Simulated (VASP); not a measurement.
Runs of VASP 6.6.1 on BN. The structure is that of space group P6_3/mmc (No. 194), or close to it. The cells are those of the table. 

```csv
cell,gap on the mesh (eV),pressure (GPa)
"a = 2.394, b = 2.394, c = 6.359 Å, angles 90.0, 90.0, 120.0°, 4 atoms",4.29,42.4
"a = 2.594, b = 2.594, c = 6.891 Å, angles 90.0, 90.0, 120.0°, 4 atoms",4.05,-20.9
"a = 2.464, b = 2.464, c = 6.546 Å, angles 90.0, 90.0, 120.0°, 4 atoms",4.22,(c)
"a = 2.531, b = 2.531, c = 6.723 Å, angles 90.0, 90.0, 120.0°, 4 atoms",(b),-6.9
"a = 2.563, b = 2.563, c = 6.808 Å, angles 90.0, 90.0, 120.0°, 4 atoms",(a),-14.5
```

Alike in all rows: task single point; level PBEsol; potentials or basis VASP PAW PBE potentials, release 64 (B, N); no spin polarisation; k mesh 12 × 12 × 4; cutoff (eV) 600; smearing gaussian 0.01 eV.

Q: Estimate the missing entries.

A: (a) 4.09; (b) 4.14; (c) 13.3.

Caveats: the PAW data sets were made with another functional, which shifts forces and pressure a little; this functional lacks dispersion, which binds layers or chains, so the pressure and a relaxed spacing across them are unreliable (at least some runs); the stress differs along the axes, from 2 to 62 GPa (at least some runs); the stress differs along the axes, from -31 to -0 GPa (at least some runs); the stress differs along the axes, from 1 to 19 GPa (at least some runs); the stress differs along the axes, from -11 to 0 GPa (at least some runs); the stress differs along the axes, from -22 to 0 GPa (at least some runs).

A k mesh can miss the band edges.

Timing: 5 timed runs behind this (PBEsol single point; inputs of 4 atoms) took 23 to 36 s of wall time each (median 25 s), on one MPI rank of AMD EPYC 7R13 (Zen 3). Launch command: `mpirun -np 1 vasp_std > vasp.out`. The hosts were shared, so the times are rough.
